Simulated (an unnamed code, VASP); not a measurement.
# BaO in VASP and in the unnamed code

File INCAR:

```
  PREC = Accurate
  ENCUT = 600
  EDIFF = 1E-6
  ISMEAR = 0
  SIGMA = 0.020999999999999998
  LREAL = F
  LASPH = T
  NELM = 120
  ALGO = Normal
  ISIF = 2
  LWAVE = F
  LCHARG = F
  GGA = PE
  NBANDS = 15
  GGA_COMPAT = F
```

Contents of KPOINTS:

```
regular mesh
0
Gamma
  8 8 8
```

File POSCAR:

```
BaO
1.0
    0.0000000000      2.7500000000      2.7500000000
    2.7500000000      0.0000000000      2.7500000000
    2.7500000000      2.7500000000      0.0000000000
Ba O
1 1
Direct
    0.0000000000      0.0000000000      0.0000000000
    0.5000000000      0.5000000000      0.5000000000
```

The input input.yaml:

```yaml
crystal:
  lattice:
    - [0.0, 2.75, 2.75]
    - [2.75, 0.0, 2.75]
    - [2.75, 2.75, 0.0]
  atoms:
    - { symbol: Ba, position: [0.0, 0.0, 0.0] }
    - { symbol: O, position: [0.5, 0.5, 0.5] }
hamiltonian:
  xc: pbe
  pseudopotentials: { kind: paw }
kpoints:
  mp_grid: { grid: [8, 8, 8] }
scf:
  occupations: { method: gaussian, width: 0.021 }
output:
  forces: true
  stress: true
  eigenvalues: true
```

Alike in both runs: task single point; functional PBE; k mesh 8 × 8 × 8; occupations gaussian, width 0.021 eV; no spin polarisation.

|  | VASP | unnamed code |
| --- | --- | --- |
| version | VASP 6.6.1 | unnamed code |
| potentials or method | VASP PAW PBE potentials, release 64 (Ba_sv, O) | unnamed-code PAW |
| plane-wave cutoff (eV) | 600 | 420 |
| valence electrons in the cell | 16 | 16 |

The unnamed code gave:

| Property | Result |
| --- | --- |
| gap on the k mesh at the Fermi level (eV) | 1.97 |
| least direct gap on the mesh (eV) | 1.97 |
| pressure (GPa) | 3.0 |

Q: Which values does VASP return?

A: gap on the k mesh at the Fermi level (eV): 1.90; least direct gap on the mesh (eV): 1.90; pressure (GPa): 4.8.

With one functional, cell and mesh, what is left measures potentials, basis and numerics.

Neither program's run includes spin-orbit coupling.

Cost of the runs:

- unnamed code: 0.43 s of wall time on 2 threads of an Intel Xeon 6975P-C (Granite Rapids), started by `dft run input.yaml --threads 2 --pin off --max-ram 5632MiB --backend cpu --events-out ev --progress --plain --runs-dir out`.

Each time is that of a single run on a shared host, so it is rough. A time includes anything else that the run computed. The unnamed code was a development build. These times show the scale of the cost.
